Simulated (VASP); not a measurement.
Wanted: the native input for a VASP 6.6.1 run.

| Item | Value |
| --- | --- |
| Task | single point |
| Functional | PBE |
| Potentials or basis | VASP PAW PBE potentials, release 64 (Ba_sv, Ti_sv, O) |
| Cutoff | 600 eV |
| k mesh | 8 × 8 × 8 |
| Occupations | gaussian, width 0.02 eV |
| Spin | no spin polarisation |
| Dipole correction | no |
| Further INCAR settings | ALGO = Normal; EDIFF = 1e-06; NBANDS = 28 |

The structure of BaTiO3 lies in POSCAR:

```
BaTiO3
1.0
    4.0194532088      0.0000000000      0.0000000000
    0.0000000000      4.0194532088      0.0000000000
    0.0000000000      0.0000000000      4.0194532088
Ba Ti O
1 1 3
Direct
    0.0000000000      0.0000000000      0.0000000000
    0.5000000000      0.5000000000      0.5000000000
    0.5000000000      0.5000000000      0.0000000000
    0.0000000000      0.5000000000      0.5000000000
    0.5000000000      0.0000000000      0.5000000000
```

One way to write it, as run:

INCAR

```
SYSTEM = BaTiO3
PREC     = Accurate       ! precision mode
ENCUT    = 600            ! plane-wave cutoff, eV
EDIFF    = 1E-6           ! SCF threshold, eV
ISMEAR   = 0              ! smearing method
SIGMA    = 0.02           ! smearing width, eV
LREAL    = .False.        ! projectors in reciprocal space
LASPH    = .True.         ! aspherical terms in the spheres
NELM     = 120            ! most SCF steps
ALGO     = Normal         ! electronic algorithm
ISIF     = 2              ! what is computed and relaxed
LWAVE    = .False.        ! write WAVECAR
LCHARG   = .False.        ! write CHGCAR
GGA      = PE             ! functional
NBANDS   = 28             ! bands
GGA_COMPAT= .False.
```

KPOINTS

```
regular mesh
0
Gamma
  8 8 8
  0 0 0
```

Potentials or basis: VASP PAW PBE potentials, release 64 (Ba_sv, Ti_sv, O).

Launch:

```bash
$ cat potpaw_PBE.64/Ba_sv/POTCAR potpaw_PBE.64/Ti_sv/POTCAR potpaw_PBE.64/O/POTCAR > POTCAR
$ mpirun -np 1 vasp_std > vasp.out
```

It gave:

* Pressure: 1.5 GPa
* Band gap on the k mesh: 1.72 eV (least direct gap 1.88 eV)

Caveat: spin-orbit coupling is left out, which moves the levels of the heavy elements.

It took 84 s on 1 thread of Intel Xeon 8481C, with other jobs on the host, peak memory 0.23 GiB.
